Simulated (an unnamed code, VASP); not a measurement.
## One calculation of YCu, two programs

INCAR

```
SYSTEM = YCu
  PREC = Accurate
  ENCUT = 600
  EDIFF = 1E-6
  ISMEAR = -1
  SIGMA = 0.0544
  LREAL = .FALSE.
  LASPH = .TRUE.
  NELM = 120
  ALGO = Normal
  ISIF = 2
  LWAVE = .FALSE.
  LCHARG = .FALSE.
  GGA = CA
  NBANDS = 18
  GGA_COMPAT = .FALSE.
```

The input KPOINTS:

```
Automatic mesh
0
G
  8 8 8
  0 0 0
```

File POSCAR:

```
YCu
1.0
    3.4581153900      0.0000000000      0.0000000000
    0.0000000000      3.4581153900      0.0000000000
    0.0000000000      0.0000000000      3.4581153900
Y Cu
1 1
Direct
    0.0000000000      0.0000000000      0.0000000000
    0.5000000000      0.5000000000      0.5000000000
```

Input for the unnamed code:

```yaml
crystal:
  lattice:
    - [3.45811539, 0.0, 0.0]
    - [0.0, 3.45811539, 0.0]
    - [0.0, 0.0, 3.45811539]
  atoms:
    - { symbol: "Y", position: [0.0, 0.0, 0.0] }
    - { symbol: Cu, position: [0.5, 0.5, 0.5] }
kpoints:
  mp_grid: { grid: [8, 8, 8] }
scf:
  occupations: { method: fermi_dirac, width: 0.0544 }
hamiltonian:
  xc: lda
  pseudopotentials: { kind: all_electron, lapw: { basis_error: 0.001 } }
output:
  forces: true
  stress: true
  eigenvalues: true
  eigenstates:
    nscf_kmesh: { grid: [16, 16, 16] }
    de_dk: true
    e_range: [-14, 14]
  optics:
    e_range: [0, 25]
    de: 0.2
    sigma: 0.15
    bands: { spectra_wanted_up_to: 25 }
    nscf_kmesh: { grid: [16, 16, 16] }
    drude_damping: 0.19
checkpoint:
  write: ck
  write_wavefunctions: false
```

Alike in both runs: task single point; functional LDA; k mesh 8 × 8 × 8; occupations fermi-dirac, width 0.0544 eV; no spin polarisation.

|  | VASP | unnamed code |
| --- | --- | --- |
| version | VASP 6.6.1 | unnamed code |
| potentials or method | VASP PAW LDA potentials, release 64 (Y_sv, Cu), cutoff 600 eV | all-electron LAPW, scalar-relativistic |

VASP gave:

| Item | Value |
| --- | --- |
| pressure (GPa) | -4.8 |

Which values does the unnamed code return?

Pressure (GPa): -5.1.

LDA's correlation is that of Perdew and Zunger in VASP and of Perdew and Wang (1992) in the unnamed code. The unnamed code ran all-electron here, and VASP with PAW potentials. The unnamed code's warnings: optics on partly filled bands.

How long it took:

- unnamed code: 71 s of wall time on 1 thread of an Intel Xeon Platinum 8375C (Ice Lake), started by `dft run input.yaml --threads 1 --pin off --max-ram 3072MiB --backend cpu --events-out ev --progress --plain --runs-dir out`.

Each run was timed once on a host shared with other jobs, which can slow it. A run may also have computed things that aren't shown. The unnamed code was a development build.
